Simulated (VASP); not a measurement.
The system is Li3HSe.

```
Li H Se
1.0
     3.97440    0.00000    0.00000
     0.00000    3.97440    0.00000
     0.00000    0.00000    3.97440
Li H Se
3 1 1
Direct
  0.00000 0.50000 0.50000
  0.50000 0.00000 0.50000
  0.50000 0.50000 0.00000
  0.50000 0.50000 0.50000
  0.00000 0.00000 0.00000
```

```yaml
Program: VASP 6.6.1
Task: relaxation of cell and atoms
Functional: PBEsol
Potentials_or_basis: VASP PAW PBE potentials, release 64 (Li_sv, H, Se)
Cutoff: 750 eV
k_mesh: 6 × 6 × 6
Occupations: gaussian, width 0.02 eV
Spin: no spin polarisation
```

At the start: pressure -2.1 GPa; volume 12.56 Å³/atom.

Task: Where does the relaxation end?

Result: Over 4 steps the energy falls by 4.5 meV/atom and the volume is 11.89 Å³/atom (-5.3 %); space group Pm-3m (No. 221, to 0.1 Å) before and after.

The path:
```csv
step,energy change (eV),largest force (eV/Å),pressure (GPa),volume (Å³)
1,0.0000,0.0000,-2.07,62.78
2,-0.0151,0.0000,-1.23,61.32
3,-0.0223,0.0000,-0.12,59.63
4,-0.0224,0.0000,0.01,59.46
```

Final structure:
```cif
data_structure
_symmetry_space_group_name_H-M 'P 1'
_symmetry_Int_Tables_number 1
_cell_length_a 3.9031
_cell_length_b 3.9031
_cell_length_c 3.9031
_cell_angle_alpha 90.000
_cell_angle_beta 90.000
_cell_angle_gamma 90.000
_cell_volume 59.46
loop_
_atom_site_label
_atom_site_type_symbol
_atom_site_fract_x
_atom_site_fract_y
_atom_site_fract_z
_atom_site_occupancy
Li1 Li 0.00000 0.50000 0.50000 1
Li2 Li 0.50000 0.00000 0.50000 1
Li3 Li 0.50000 0.50000 0.00000 1
H1 H 0.50000 0.50000 0.50000 1
Se1 Se 0.00000 0.00000 0.00000 1
```

Caveat: the PAW data sets were made with another functional, which shifts forces and pressure a little.

Cost: the PBEsol cell relaxation behind this (5 atoms in its input) took 1.9 min (wall time) on one MPI rank of Intel Xeon 8481C. Command: `mpirun -np 1 vasp_std > vasp.out`. The host was shared with other jobs.
